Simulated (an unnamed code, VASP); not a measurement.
## One calculation of MnV, two programs

```
Mn V
1.0
     2.90000    0.00000    0.00000
     0.00000    2.90000    0.00000
     0.00000    0.00000    2.90000
Mn V
1 1
Direct
  0.00000 0.00000 0.00000
  0.50000 0.50000 0.50000
```

Alike in both runs: task single point; functional LDA; k mesh 11 × 11 × 11; occupations fermi-dirac, width 0.05 eV; collinear spin; Hubbard terms Mn d U = 3.0 eV, V d U = 3.0 eV.

|  | VASP | unnamed code |
| --- | --- | --- |
| version | VASP 6.6.1 | unnamed code |
| potentials or method | VASP PAW LDA potentials, release 64 (Mn_pv, V_sv), cutoff 520 eV | all-electron LAPW, scalar-relativistic |

The unnamed code gave:

| Item | Value |
| --- | --- |
| pressure (GPa) | 21.2 |
| net moment per atom (μB) | 0.05 |
| size of the moment on the site where the two differ most (μB) | 2.92 |

Question: Which values does VASP return?

Answer: Pressure (GPa): 11.9; net moment per atom (μB): 0.06; size of the moment on the site where the two differ most (μB): 2.61.

LDA's correlation is that of Perdew and Zunger in VASP and of Perdew and Wang (1992) in the unnamed code. Site moments also hang on the region over which each program counts them. The programs project onto different local orbitals, so the same U acts differently, and such runs can settle in different states. The unnamed code ran all-electron here, and VASP with PAW potentials. The unnamed code's warnings: filled band counts differ across k points, seeded moment not kept.

Run times:

- unnamed code: 5.9 min of wall time on 1 thread of an Arm Neoverse V1, started by `dft run input.yaml --threads 1 --pin off --max-ram 3072MiB --backend cpu --events-out ev --progress --plain --runs-dir out`.

Each time is that of a single run on a shared host, so it is rough. A run may also have computed things that aren't shown. The unnamed code was a development build.
